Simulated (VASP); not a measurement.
# LaTe2Au (P4/nmm) in VASP: single point with PBE

Aim: the single point of LaTe2Au with PBE.

Everything below comes from runs of VASP 6.6.1. Logs are shortened: lines on timing, memory, paths and dates and some standing lists are left out, and cuts for length are marked.

**1. The cell of the first run**

It takes space group P4/nmm (No. 129, tetragonal). Conventional cell: a = 4.576 Å, b = 4.576 Å, c = 9.835 Å, α = 90.00°, β = 90.00°, γ = 90.00°. Within 3.9 Å of Te (site symmetry 4mm) lie 4 Au at 2.90 Å and 4 La at 3.28 Å and 4 Te at 3.88 Å. Te (site symmetry -4m2) has 8 Te at 3.24 to 3.88 Å and 4 La at 3.45 Å within 4.3 Å. La (site symmetry 4mm) has 4 Au at 3.27 Å and 9 Te at 3.28 to 4.13 Å within 4.3 Å. Au (site symmetry -4m2) has 4 Te at 2.90 Å and 4 Au at 3.24 Å and 4 La at 3.27 Å within 3.8 Å.

**2. Single point, PBE**

POSCAR

```
LaTe2Au
1.0
    4.5760150000      0.0000000000      0.0000000000
    0.0000000000      4.5760150000      0.0000000000
    0.0000000000      0.0000000000      9.8350160000
Te La Au
4 2 2
Direct
    0.2500000000      0.2500000000      0.8180000000
    0.7500000000      0.7500000000      0.1820000000
    0.7500000000      0.2500000000      0.5000000000
    0.2500000000      0.7500000000      0.5000000000
    0.7500000000      0.7500000000      0.7622000000
    0.2500000000      0.2500000000      0.2378000000
    0.7500000000      0.2500000000      0.0000000000
    0.2500000000      0.7500000000      0.0000000000
```

INCAR.step1

```
PREC = Accurate
ENCUT = 400
EDIFF = 1E-6
ISMEAR = 0
SIGMA = 0.1845
LREAL = False
LASPH = True
NELM = 200
ALGO = Normal
ISIF = 2
LWAVE = False
LCHARG = True
LMAXMIX = 6
GGA = PE
NBANDS = 44
GGA_COMPAT = False
NEDOS = 2001
LORBIT = 11
```

KPOINTS.step1

```
regular mesh
0
Gamma
  7 7 4
```

INCAR.step2

```
PREC = Accurate
ENCUT = 400
EDIFF = 1E-6
ISMEAR = -5
SIGMA = 0.1845
LREAL = False
LASPH = True
NELM = 200
ALGO = Normal
ISIF = 2
LWAVE = False
LCHARG = False
LMAXMIX = 6
GGA = PE
LORBIT = 10
NEDOS = 2001
ICHARG = 11
GGA_COMPAT = False
```

KPOINTS.step2

```
regular mesh
0
Gamma
  11 11 6
```

Potentials or basis: VASP PAW PBE potentials, release 64 (Te, La, Au).

On the command line:

```bash
> cat potpaw_PBE.64/Te/POTCAR potpaw_PBE.64/La/POTCAR potpaw_PBE.64/Au/POTCAR > POTCAR
> cp INCAR.step1 INCAR
> cp KPOINTS.step1 KPOINTS
> mpirun -np 1 vasp_std > vasp.out
> cp INCAR.step2 INCAR
> cp KPOINTS.step2 KPOINTS
> mpirun -np 1 vasp_std > vasp.out
```

OUTCAR:

```text
PREC = Accurate
   ENCUT = 400
   EDIFF = 1E-6
   ISMEAR = -5
   LREAL = False
   LASPH = True
   NELM = 200
   ISIF = 2
   GGA = PE
   LORBIT = 10
   ICHARG = 11

 ion  position               nearest neighbor table
   1  0.250  0.250  0.818-   7 2.90   8 2.90   8 2.90   7 2.90   5 3.28   5 3.28   5 3.28   5 3.28

   2  0.750  0.750  0.182-   7 2.90   8 2.90   7 2.90   8 2.90   6 3.28   6 3.28   6 3.28   6 3.28

   3  0.750  0.250  0.500-   4 3.24   4 3.24   4 3.24   4 3.24   5 3.45   6 3.45   6 3.45   5 3.45

   4  0.250  0.750  0.500-   3 3.24   3 3.24   3 3.24   3 3.24   6 3.45   6 3.45   5 3.45   5 3.45

   5  0.750  0.750  0.762-   7 3.27   8 3.27   7 3.27   8 3.27   1 3.28   1 3.28   1 3.28   1 3.28
                             3 3.45   4 3.45   3 3.45   4 3.45
   6  0.250  0.250  0.238-   7 3.27   8 3.27   8 3.27   7 3.27   2 3.28   2 3.28   2 3.28   2 3.28
                             3 3.45   3 3.45   4 3.45   4 3.45
   7  0.750  0.250  0.000-   1 2.90   2 2.90   2 2.90   1 2.90   8 3.24   8 3.24   8 3.24   8 3.24
                             6 3.27   6 3.27   5 3.27   5 3.27
   8  0.250  0.750  0.000-   1 2.90   2 2.90   1 2.90   2 2.90   7 3.24   7 3.24   7 3.24   7 3.24
                             6 3.27   5 3.27   6 3.27   5 3.27

  LATTYP: Found a simple tetragonal cell.
 ALAT       =     4.5760150000
 C/A-ratio  =     2.1492534443

  Lattice vectors:

 A1 = (   4.5760150000,   0.0000000000,   0.0000000000)
 A2 = (   0.0000000000,   4.5760150000,   0.0000000000)
 A3 = (   0.0000000000,   0.0000000000,   9.8350160000)

Analysis of symmetry for initial positions (statically):
=====================================================================
 Subroutine PRICEL returns:
 Original cell was already a primitive cell.

 Routine SETGRP: Setting up the symmetry group for a
 simple tetragonal supercell.

 Subroutine GETGRP returns: Found 16 space group operations
 (whereof  4 operations were pure point group operations)
 out of a pool of 16 trial point group operations.

The static configuration has the point symmetry C_2h.
 The point group associated with its full space group is D_4h.

Analysis of symmetry for dynamics (positions and initial velocities):
=====================================================================
 Subroutine PRICEL returns:
 Original cell was already a primitive cell.

 Routine SETGRP: Setting up the symmetry group for a
 simple tetragonal supercell.

 Subroutine GETGRP returns: Found 16 space group operations
 (whereof  4 operations were pure point group operations)
 out of a pool of 16 trial point group operations.

The dynamic configuration has the point symmetry C_2h.
 The point group associated with its full space group is D_4h.

 Subroutine INISYM returns: Found 16 space group operations
 (whereof  4 operations are pure point group operations),
 and found     1 'primitive' translations

----------------------------------------------------------------------------------------

                                     Primitive cell

  volume of cell :     205.9444

  direct lattice vectors                    reciprocal lattice vectors
     4.576015000  0.000000000  0.000000000     0.218530752  0.000000000  0.000000000
     0.000000000  4.576015000  0.000000000     0.000000000  0.218530752  0.000000000
     0.000000000  0.000000000  9.835016000     0.000000000  0.000000000  0.101677516

  length of vectors
     4.576015000  4.576015000  9.835016000     0.218530752  0.218530752  0.101677516

  position of ions in fractional coordinates (direct lattice)
     0.250000000  0.250000000  0.818000000
     0.750000000  0.750000000  0.182000000
     0.750000000  0.250000000  0.500000000
     0.250000000  0.750000000  0.500000000
     0.750000000  0.750000000  0.762200000
     0.250000000  0.250000000  0.237800000
     0.750000000  0.250000000  0.000000000
     0.250000000  0.750000000  0.000000000

  ion indices of the primitive-cell ions
   primitive index   ion index
                 1           1
                 2           2
                 3           3
                 4           4
                 5           5
                 6           6
                 7           7
                 8           8

----------------------------------------------------------------------------------------

 KPOINTS: regular mesh

Automatic generation of k-mesh.
 Grid dimensions read from file:
 generate k-points for:   11   11    6

 Generating k-lattice:

  Cartesian coordinates                     Fractional coordinates (reciprocal lattice)
     0.019866432  0.000000000  0.000000000     0.090909091  0.000000000  0.000000000
     0.000000000  0.019866432  0.000000000     0.000000000  0.090909091  0.000000000
     0.000000000  0.000000000  0.016946253     0.000000000  0.000000000  0.166666667

  Length of vectors
     0.019866432  0.019866432  0.016946253

  Shift w.r.t. Gamma in fractional coordinates (k-lattice)
     0.000000000  0.000000000  0.000000000

 TETIRR: Found   1083 inequivalent tetrahedra from     4356

 Subroutine IBZKPT returns following result:
 ===========================================

 Found     84 irreducible k-points:

 Following reciprocal coordinates:
            Coordinates               Weight
  0.000000  0.000000  0.000000      1.000000
  0.090909  0.000000  0.000000      4.000000
  0.181818  0.000000  0.000000      4.000000
  0.272727  0.000000  0.000000      4.000000
  0.363636  0.000000  0.000000      4.000000
  0.454545  0.000000  0.000000      4.000000
[... 16 lines left out ...]
  0.090909  0.000000  0.166667      8.000000
  0.181818  0.000000  0.166667      8.000000
 [... further k-points ...]
   k-points           NKPTS =     84   k-points in BZ     NKDIM =     84   number of bands    NBANDS=     40
   number of dos      NEDOS =   2001   number of ions     NIONS =      8
   total plane-waves  NPLWV =  57600
   dimension x,y,z NGX =    30 NGY =   30 NGZ =   64
   dimension x,y,z NGXF=    60 NGYF=   60 NGZF=  128
   ions per type =               4   2   2
   NGX,Y,Z   is equivalent  to a cutoff of  10.90, 10.90, 10.82 a.u.
   NGXF,Y,Z  is equivalent  to a cutoff of  21.80, 21.80, 21.64 a.u.
 SYSTEM =  unknown system
   PREC   = accura    normal or accurate (medium, high low for compatibility)
   ISTART =      0    job   : 0-new  1-cont  2-samecut
   ICHARG =     11    charge: 1-file 2-atom 10-const
   ISPIN  =      1    spin polarized calculation?
   LNONCOLLINEAR =      F non collinear calculations
   LSORBIT =      F    spin-orbit coupling
   LASPH  =      T    aspherical Exc in radial PAW
   ENCUT  =  400.0 eV  29.40 Ry    5.42 a.u.   7.46  7.46 16.04*2*pi/ulx,y,z
   NELM   =    200;   NELMIN=  2; NELMDL=  0     # of ELM steps
   EDIFF  = 0.1E-05   stopping-criterion for ELM
   LREAL  =      F    real-space projection
[... 7 lines left out ...]
   TEBEG  =    0.0;   TEEND  =   0.0 temperature during run
   PSTRESS=    0.0 pullay stress
   NELECT =      68.0000    total number of electrons
   NUPDOWN=      -1.0000    fix difference up-down
   EMIN   =  10.00;   EMAX   =-10.00  energy-range for DOS
   EFERMI =   0.00;   METHOD = LEGACY
   ISMEAR =    -5;   SIGMA  =   0.18  broadening in eV -4-tet -1-fermi 0-gaus
   EFERMI_NEDOS =   21; number of points for ismear=-14 and -15
   IALGO  =     38    algorithm
   IMIX   =      4    mixing-type and parameters
     AMIX     =   0.40;   BMIX     =  1.00
     AMIX_MAG =   1.60;   BMIX_MAG =  1.00
  volume/ion in A,a.u.               =      25.74       173.72
  Fermi-wavevector in a.u.,A,eV,Ry     =   1.131517  2.138257 17.419963  1.280331
  Thomas-Fermi vector in A             =   2.268216
   LORBIT       =     10    0 simple, 1 ext, 2 COOP (PROOUT), +10 PAW based schemes
   GGA     = PE    functional components
   LHFCALC =     F    Hartree Fock is set to
   AEXX    =    0.0000 exact exchange contribution
   IVDW    =     0    specifies the selected vdW correction
   LEPSILON=     F    determine dielectric tensor
   LRPA    =     F    only Hartree local field effects (RPA)
 non-spin polarized calculation
 Fermi weights with tetrahedron method with Bloechl corrections
  energy-cutoff  :      400.00
  volume of cell :      205.94
 maximum number of plane-waves:      3801
 NGX is ok and might be reduce to    30

 number of electron      67.9999990 magnetization

 Free energy of the ion-electron system (eV)
  ---------------------------------------------------
  ext. energy  EPLUGINS =         0.00000000
  ---------------------------------------------------
  free energy    TOTEN  =       -35.05907059 eV

  energy without entropy =      -35.05907059  energy(sigma->0) =      -35.05907059

 E-fermi :   9.5836     XC(G=0): -10.5992

 val. band max:        9.6613946533   @ k =   0.0909   0.0000   0.0000
 cond. band min:       9.5120502800   @ k =   0.1818   0.0000   0.3333
 fundamental gap:     -0.1493443733
 Fermi energy:         9.5835513953

 k-point     1 :       0.0000    0.0000    0.0000
  band No.  band energies     occupation
      1     -23.5900      2.00000
      2     -23.5879      2.00000
      3      -7.5738      2.00000
      4      -7.4252      2.00000
      5      -7.3931      2.00000
      6      -7.3931      2.00000
[... 32 lines left out ...]
     39      10.7191      0.00000
[... 988 lines left out ...]
     39      10.5161      0.00000
     40      11.1834      0.00000

 [... further k-points ...]

------------------------ aborting loop because EDIFF is reached ----------------------------------------

  FORCE on cell =-STRESS in cart. coord.  units (eV):
  Direction    XX          YY          ZZ          XY          YZ          ZX
  --------------------------------------------------------------------------------------
  -------------------------------------------------------------------------------------
  Total        8.2818274      8.2818274      4.5076001     -0.0000000     -0.0000000      0.0000000
  in kB       64.4298035     64.4298035     35.0675976     -0.0000000     -0.0000000      0.0000000
  external PRESSURE =      54.6424015 kB  Pullay stress =       0.0000000 kB

 VOLUME and BASIS-vectors are now :
 -----------------------------------------------------------------------------
  energy-cutoff  :      400.00
  volume of cell :      205.94
      direct lattice vectors                 reciprocal lattice vectors
     4.576015000  0.000000000  0.000000000     0.218530752  0.000000000  0.000000000
     0.000000000  4.576015000  0.000000000     0.000000000  0.218530752  0.000000000
     0.000000000  0.000000000  9.835016000     0.000000000  0.000000000  0.101677516

 POSITION                                       TOTAL-FORCE (eV/Angst)
 -----------------------------------------------------------------------------------
      1.14400      1.14400      8.04504        -0.000000     -0.000000     -0.712029
      3.43201      3.43201      1.78997        -0.000000     -0.000000      0.712029
      3.43201      1.14400      4.91751        -0.000000     -0.000000      0.000000
      1.14400      3.43201      4.91751         0.000000     -0.000000      0.000000
      3.43201      3.43201      7.49625         0.000000      0.000000     -0.482142
      1.14400      1.14400      2.33877        -0.000000      0.000000      0.482142
      3.43201      1.14400      0.00000         0.000000     -0.000000      0.000000
      1.14400      3.43201      0.00000        -0.000000      0.000000      0.000000
 -----------------------------------------------------------------------------------
    total drift:                                0.000000      0.000000     -0.000000

  FREE ENERGIE OF THE ION-ELECTRON SYSTEM (eV)
  ---------------------------------------------------
  free  energy   TOTEN  =       -35.0590705855 eV

  energy  without entropy=      -35.0590705855  energy(sigma->0) =      -35.05907059

 total charge

# of ion       s       p       d       f       tot
--------------------------------------------------
    1        1.376   1.958   0.064   0.000   3.398
    2        1.376   1.958   0.064   0.000   3.398
    3        1.409   1.914   0.041   0.000   3.363
    4        1.409   1.914   0.041   0.000   3.363
    5        2.004   5.635   0.686   0.211   8.537
    6        2.004   5.635   0.686   0.211   8.537
    7        0.683   0.313   8.744   0.000   9.740
    8        0.683   0.313   8.744   0.000   9.740
--------------------------------------------------
tot         10.945  19.641  19.068   0.422  50.077
```

Wall time 13 min (1 thread of Intel Xeon 8259CL, shared host); peak memory 0.57 GiB.

Results:

```yaml
Valence_electrons_inside_the_program's_atomic_spheres: Te 3.40, 3.36 (each value once); La 8.54; Au 9.74
```

Caveat: spin-orbit coupling is left out, which moves the levels of the heavy elements.
